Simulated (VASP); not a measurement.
# Rb (Pnma) in VASP: single point with PBEsol

Aim: the single point of Rb with PBEsol.

Everything below comes from runs of VASP 6.6.1. Logs are shortened: lines on timing, memory, paths and dates and some standing lists are left out, and cuts for length are marked.

## 1. The cell of the first run

The structure is orthorhombic, space group Pnma (No. 62). Conventional cell: a = 5.016 Å, b = 4.537 Å, c = 15.473 Å, α = 90.00°, β = 90.00°, γ = 90.00°.

## 2. Single point, PBEsol

Input file INCAR:

```
PREC     = Accurate       # precision mode
ENCUT    = 500            # plane-wave cutoff, eV
EDIFF    = 1E-6           # SCF threshold, eV
ISMEAR   = 0              # smearing method
SIGMA    = 0.1            # smearing width, eV
LREAL    = False          # projectors in reciprocal space
LASPH    = True           # aspherical terms in the spheres
NELM     = 120            # most SCF steps
ALGO     = Normal         # electronic algorithm
ISIF     = 2              # what is computed and relaxed
LWAVE    = False          # write WAVECAR
LCHARG   = True           # write CHGCAR
GGA      = PS             # functional
LELF     = True           # ELF
LVHAR    = True         
NBANDS   = 26             # bands
GGA_COMPAT= False
```

Input file KPOINTS:

```
regular mesh
0
Gamma
  4 4 2
```

Input file POSCAR:

```
Rb
1.0
    5.0162603161      0.0000000000      0.0000000000
    0.0000000000      4.5373880813      0.0000000000
    0.0000000000      0.0000000000     15.4731460136
Rb
4
Direct
    0.2578930589      0.2500000000      0.8790718224
    0.2421069411      0.7500000000      0.3790718224
    0.7578930589      0.2500000000      0.6209281776
    0.7421069411      0.7500000000      0.1209281776
```

Potentials or basis: VASP PAW PBE potentials, release 64 (Rb_sv).

The run is started by

```console
cat potpaw_PBE.64/Rb_sv/POTCAR > POTCAR
mpirun -np 1 vasp_std > vasp.out
```

OUTCAR:

```text
PREC = Accurate
   ENCUT = 500
   EDIFF = 1E-6
   ISMEAR = 0
   LREAL = False
   LASPH = True
   NELM = 120
   ISIF = 2
   GGA = PS

 ion  position               nearest neighbor table
   1  0.258  0.250  0.879-   3 4.72   3 4.72   4 5.01   4 5.01   4 5.08   4 5.08
   2  0.242  0.750  0.379-   4 4.72   4 4.72   3 5.01   3 5.01   3 5.08   3 5.08
   3  0.758  0.250  0.621-   1 4.72   1 4.72   2 5.01   2 5.01   2 5.08   2 5.08
   4  0.742  0.750  0.121-   2 4.72   2 4.72   1 5.01   1 5.01   1 5.08   1 5.08

  LATTYP: Found a simple orthorhombic cell.
 ALAT       =     4.5373880813
 B/A-ratio  =     1.1055391838
 C/A-ratio  =     3.4101438397

  Lattice vectors:

 A1 = (   0.0000000000,  -4.5373880813,   0.0000000000)
 A2 = (   5.0162603161,   0.0000000000,   0.0000000000)
 A3 = (   0.0000000000,   0.0000000000,  15.4731460136)

Analysis of symmetry for initial positions (statically):
=====================================================================
 Subroutine PRICEL returns:
 Original cell was already a primitive cell.

 Routine SETGRP: Setting up the symmetry group for a
 simple orthorhombic supercell.

 Subroutine GETGRP returns: Found  8 space group operations
 (whereof  2 operations were pure point group operations)
 out of a pool of  8 trial point group operations.

The static configuration has the point symmetry S_2 .
 The point group associated with its full space group is D_2h.

Analysis of symmetry for dynamics (positions and initial velocities):
=====================================================================
 Subroutine PRICEL returns:
 Original cell was already a primitive cell.

 Routine SETGRP: Setting up the symmetry group for a
 simple orthorhombic supercell.

 Subroutine GETGRP returns: Found  8 space group operations
 (whereof  2 operations were pure point group operations)
 out of a pool of  8 trial point group operations.

The dynamic configuration has the point symmetry S_2 .
 The point group associated with its full space group is D_2h.

 Subroutine INISYM returns: Found  8 space group operations
 (whereof  2 operations are pure point group operations),
 and found     1 'primitive' translations

----------------------------------------------------------------------------------------

                                     Primitive cell

[... 85 lines left out ...]
   ENCUT  =  500.0 eV  36.75 Ry    6.06 a.u.   9.15  8.27 28.21*2*pi/ulx,y,z
   NELM   =    120;   NELMIN=  2; NELMDL= -5     # of ELM steps
   EDIFF  = 0.1E-05   stopping-criterion for ELM
   LREAL  =      F    real-space projection
   EDIFFG = 0.1E-04   stopping-criterion for IOM
   NSW    =      0    number of steps for IOM
   IBRION =     -1    ionic relax: 0-MD 1-quasi-New 2-CG
   NFREE  =      0    steps in history (QN), initial steepest desc. (CG)
   ISIF   =      2    stress and relaxation
   ISYM   =      2    0-nonsym 1-usesym 2-fastsym
   POTIM  = 0.5000    time-step for ionic-motion
   TEBEG  =    0.0;   TEEND  =   0.0 temperature during run
   PSTRESS=    0.0 pullay stress
   NELECT =      36.0000    total number of electrons
   NUPDOWN=      -1.0000    fix difference up-down
   EMIN   =  10.00;   EMAX   =-10.00  energy-range for DOS
   EFERMI =   0.00;   METHOD = LEGACY
   ISMEAR =     0;   SIGMA  =   0.10  broadening in eV -4-tet -1-fermi 0-gaus
   EFERMI_NEDOS =   21; number of points for ismear=-14 and -15
   IALGO  =     38    algorithm
   IMIX   =      4    mixing-type and parameters
     AMIX     =   0.40;   BMIX     =  1.00
     AMIX_MAG =   1.60;   BMIX_MAG =  1.00
  volume/ion in A,a.u.               =      88.04       594.16
  Fermi-wavevector in a.u.,A,eV,Ry     =   0.765457  1.446504  7.971985  0.585924
  Thomas-Fermi vector in A             =   1.865582
   LORBIT       =      0    0 simple, 1 ext, 2 COOP (PROOUT), +10 PAW based schemes
   GGA     = PS    functional components
   LHFCALC =     F    Hartree Fock is set to
   AEXX    =    0.0000 exact exchange contribution
   IVDW    =     0    specifies the selected vdW correction
   LEPSILON=     F    determine dielectric tensor
   LRPA    =     F    only Hartree local field effects (RPA)
 non-spin polarized calculation
 Gauss-broadening in eV      SIGMA  =   0.10
  energy-cutoff  :      500.00
  volume of cell :      352.18
 maximum number of plane-waves:      9000
 NGX is ok and might be reduce to    40

 number of electron      36.0000000 magnetization

 Free energy of the ion-electron system (eV)
  ---------------------------------------------------
  ext. energy  EPLUGINS =         0.00000000
  ---------------------------------------------------
  free energy    TOTEN  =        -3.93493961 eV

  energy without entropy =       -3.91288005  energy(sigma->0) =       -3.92390983

 E-fermi :   0.0783     XC(G=0):  -5.5982

 val. band max:        0.0758575177   @ k =   0.0000   0.2500   0.5000
 cond. band min:       0.1519977814   @ k =   0.5000   0.2500   0.0000
 fundamental gap:      0.0761402637
 Fermi energy:         0.0783257037

 k-point     1 :       0.0000    0.0000    0.0000
  band No.  band energies     occupation
      1     -28.8544      2.00000
      2     -28.8518      2.00000
      3     -28.8511      2.00000
      4     -28.8485      2.00000
      5     -13.0114      2.00000
      6     -12.9608      2.00000
[... 511 lines left out ...]
     25       2.0194      0.00000
     26       2.0194      0.00000

------------------------ aborting loop because EDIFF is reached ----------------------------------------

  FORCE on cell =-STRESS in cart. coord.  units (eV):
  Direction    XX          YY          ZZ          XY          YZ          ZX
  --------------------------------------------------------------------------------------
  -------------------------------------------------------------------------------------
  Total       -0.2905438      0.0198414      0.4267561      0.0000000      0.0000000      0.0000000
  in kB       -1.3217752      0.0902649      1.9414476      0.0000000      0.0000000      0.0000000
  external PRESSURE =       0.2366457 kB  Pullay stress =       0.0000000 kB

 VOLUME and BASIS-vectors are now :
 -----------------------------------------------------------------------------
  energy-cutoff  :      500.00
  volume of cell :      352.18
      direct lattice vectors                 reciprocal lattice vectors
     5.016260316  0.000000000  0.000000000     0.199351696  0.000000000  0.000000000
     0.000000000  4.537388081  0.000000000     0.000000000  0.220391111  0.000000000
     0.000000000  0.000000000 15.473146014     0.000000000  0.000000000  0.064628098

 POSITION                                       TOTAL-FORCE (eV/Angst)
 -----------------------------------------------------------------------------------
      1.29366      1.13435     13.60201        -0.006884     -0.000000      0.015301
      1.21447      3.40304      5.86543         0.006884      0.000000      0.015301
      3.80179      1.13435      9.60771        -0.006884      0.000000     -0.015301
      3.72260      3.40304      1.87114         0.006884      0.000000     -0.015301
 -----------------------------------------------------------------------------------
    total drift:                               -0.000000     -0.000000     -0.000000

  FREE ENERGIE OF THE ION-ELECTRON SYSTEM (eV)
  ---------------------------------------------------
  free  energy   TOTEN  =        -3.9349396063 eV

  energy  without entropy=       -3.9128800511  energy(sigma->0) =       -3.92390983
```

stdout:

```text
POSCAR found type information on POSCAR Rb
 POSCAR found :  1 types and       4 ions
 scaLAPACK will be used
 -----------------------------------------------------------------------------
|                                                                             |
|                                                                             |
|     You enforced a specific xc type in the INCAR file but a different       |
|     I HOPE YOU KNOW WHAT YOU ARE DOING!                                     |
|                                                                             |
 -----------------------------------------------------------------------------

 LDA part: xc-table for (Slater+PW92), standard interpolation
 POSCAR, INCAR and KPOINTS ok, starting setup
 FFT: planning ... GRIDC
 FFT: planning ... GRID_SOFT
 FFT: planning ... GRID
 WAVECAR not read
 entering main loop
```

Wall time 1.9 min (1 thread of Intel Xeon (Emerald Rapids), shared host); peak memory 0.47 GiB.

Results:

| Quantity | Value |
| --- | --- |
| Free energy | -3.9349 eV |
| Pressure | 0.0 GPa |
| Largest force | 0.017 eV/Å |
| Band gap on the k mesh | zero (bands 18 and 19 overlap by 2.11 eV) |

Forces on the atoms (eV/Å):
```
Rb  -0.007  0.000  0.015
Rb   0.007  0.000  0.015
Rb  -0.007  0.000 -0.015
Rb   0.007  0.000 -0.015
```

Caveat: the PAW data sets were made with another functional, which shifts forces and pressure a little.

The gap in the log of VASP goes by the Fermi energy; the results here count the filled bands.